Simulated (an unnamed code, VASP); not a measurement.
# MnSe in VASP and in the unnamed code

The input INCAR:

```
PREC = Accurate
ENCUT = 520
EDIFF = 1E-6
ISMEAR = -1
SIGMA = 0.1
LREAL = False
LASPH = True
NELM = 150
ALGO = Normal
ISIF = 2
LWAVE = False
LCHARG = False
ISPIN = 2
MAGMOM = 4 0
LORBIT = 11
LMAXMIX = 4
LDAU = True
LDAUTYPE = 2
LDAUL = 2 -1
LDAUU = 2 0
LDAUJ = 0 0
LDAUPRINT = 1
NBANDS = 20
```

The input KPOINTS:

```
Automatic mesh
0
Gamma
  11 11 11
```

File POSCAR:

```
MnSe
1.0
    0.0000000000      2.7200000000      2.7200000000
    2.7200000000      0.0000000000      2.7200000000
    2.7200000000      2.7200000000      0.0000000000
Mn Se
1 1
Direct
    0.0000000000      0.0000000000      0.0000000000
    0.5000000000      0.5000000000      0.5000000000
```

Input for the unnamed code:

```yaml
crystal:
  lattice:
    - [0.0, 2.72, 2.72]
    - [2.72, 0.0, 2.72]
    - [2.72, 2.72, 0.0]
  atoms:
    - { symbol: Mn, position: [0.0, 0.0, 0.0], spin: 4.0 }
    - { symbol: Se, position: [0.5, 0.5, 0.5], spin: 0.0 }
kpoints:
  mp_grid:
    grid: [11, 11, 11]
hamiltonian:
  xc: lda
  hubbard:
    - { species: Mn, l: d, u_eff: 2.0 }
magnetization:
  spin_polarized: true
scf:
  occupations:
    method: fermi_dirac
    width: 0.1
output:
  eigenvalues: true
```

Alike in both runs: task single point; functional LDA; k mesh 11 × 11 × 11; occupations fermi-dirac, width 0.1 eV; collinear spin; Hubbard terms Mn d U = 2.0 eV.

```csv
,VASP,unnamed code
version,VASP 6.6.1,unnamed code
potentials or method,"VASP PAW LDA potentials, release 64 (Mn_pv, Se), cutoff 520 eV","plane waves, PAW"
valence electrons in the cell,19,31
```

The unnamed code gave:

* gap on the k mesh at the Fermi level (eV): none
* net moment per atom (μB): 2.47
* size of the moment on the site where the two differ most (μB): 4.43

**Question.** Which values does VASP return?

**Answer.** gap on the k mesh at the Fermi level (eV): none; net moment per atom (μB): 2.45; size of the moment on the site where the two differ most (μB): 4.41.

LDA's correlation is that of Perdew and Zunger in VASP and of Perdew and Wang (1992) in the unnamed code. Site moments also hang on the region over which each program counts them. The programs project onto different local orbitals, so the same U acts differently, and such runs can settle in different states. A gap of «none» marks a metal or a gap that the smearing closes. VASP's potentials hold 19 valence electrons a cell and the unnamed code's 31, so a difference there can come from the potentials and not from the codes. The unnamed code's warnings: filled band counts differ across k points.

How long it took:

|  | VASP | unnamed code |
| --- | --- | --- |
| wall time | not given | 7.2 s |
| run on | 1 core | 1 thread |
| processor | Intel Xeon Platinum 8559C (Emerald Rapids) | Arm Neoverse V2 |
| launch command | `mpirun -np 1 vasp_std > vasp.out` | not recorded |

Each run was timed once on a shared host, so it is rough. A time includes anything else that the run computed. The unnamed code was a development build. These times show the scale of the cost.
